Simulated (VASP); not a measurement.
Here is a VASP 6.6.1 calculation.

Contents of INCAR:

```
ALGO = Normal ; DIPOL = 0.5 0.5 0.351
EDIFF = 1E-7 ; EDIFFG = -0.025
ENCUT = 520 ; GGA = PE
GGA_COMPAT = F ; IBRION = 2
IDIPOL = 3 ; ISIF = 2
ISMEAR = 0 ; LASPH = T
LCHARG = F ; LDIPOL = T
LREAL = F ; LWAVE = F
NELM = 120 ; NELMDL = -8
NELMIN = 4 ; NSW = 36
PREC = Accurate ; SIGMA = 0.1
```

Contents of KPOINTS:

```
k-points
0
Gamma
  9 9 1
```

File POSCAR:

```
Ti3N
1.0
    2.9075446938      0.0000000000      0.0000000000
    0.0000000000      2.9075446938      0.0000000000
    0.0000000000      0.0000000000     19.3059826608
Ti N
3 1
Selective dynamics
Direct
    0.5000000000      0.5000000000      0.2071896609  F F F
    0.0000000000      0.0000000000      0.3057583584  F F F
    0.5000000000      0.5000000000      0.4043297250  F F F
    0.5000000000      0.8333333333      0.4872055894  F F T
```

Potentials or basis: VASP PAW PBE potentials, release 64 (Ti_sv, N).

The run is started by

```bash
$ cat potpaw_PBE.64/Ti_sv/POTCAR potpaw_PBE.64/N/POTCAR > POTCAR
$ mpirun -np 1 vasp_std > vasp.out
```

(1) What does it give for the energy gained by relaxing?

(2) Estimate the band gap on the k mesh.

Results:

(1) 152.5 meV/atom.

(2) zero (an odd number of electrons rules out a gap without spin polarisation).

Run time: the PBE relaxation behind this (4 atoms in its input) took 13 min (wall time) on one MPI rank of Intel Xeon Platinum 8488C (Sapphire Rapids). The host was shared, so the time is rough.
